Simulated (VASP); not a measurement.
Here is a VASP 6.6.1 calculation.

Contents of INCAR:

```
SYSTEM = Rb2ZrH4
PREC = Accurate
ENCUT = 500
EDIFF = 1E-6
ISMEAR = 0
SIGMA = 0.1
LREAL = .False.
LASPH = .True.
NELM = 120
ALGO = Normal
ISIF = 2
LWAVE = .False.
LCHARG = .False.
GGA = PE
NBANDS = 26
GGA_COMPAT = .False.
```

KPOINTS

```
Automatic mesh
0
Gamma
  2 2 6
  0 0 0
```

File POSCAR:

```
Rb2ZrH4
1.0
    7.6426817214      0.0000000000      0.0000000000
    0.0000000000      7.6426817214      0.0000000000
    0.0000000000      0.0000000000      2.9972686444
Rb Zr H
2 1 4
Direct
    0.5000000000      0.0000000000      0.5000000000
    0.0000000000      0.5000000000      0.5000000000
    0.0000000000      0.0000000000      0.5000000000
    0.2006175449      0.0000000000      0.0000000000
    0.7993824551      0.0000000000      0.0000000000
    0.0000000000      0.2006175449      0.0000000000
    0.0000000000      0.7993824551      0.0000000000
```

Potentials or basis: VASP PAW PBE potentials, release 64 (Rb_sv, Zr_sv, H).

The run is started by

```bash
$ cat potpaw_PBE.64/Rb_sv/POTCAR potpaw_PBE.64/Zr_sv/POTCAR potpaw_PBE.64/H/POTCAR > POTCAR
$ mpirun -np 1 vasp_std > vasp.out
```

What does it give for the largest force?

0.048 eV/Å.

Estimate the pressure.

0.5 GPa.

Stress tensor (GPa, compression positive):
```
0.32 0.00 0.00
0.00 0.32 0.00
0.00 0.00 0.99
```

Caveat: the k points lie up to 0.41 Å⁻¹ apart, too coarse for converged energies and pressures of a metal.

The PBE single point behind this (7 atoms in its input) took 66 s of wall time on one MPI rank of Intel Xeon 8481C. The host was shared, so the time is rough.
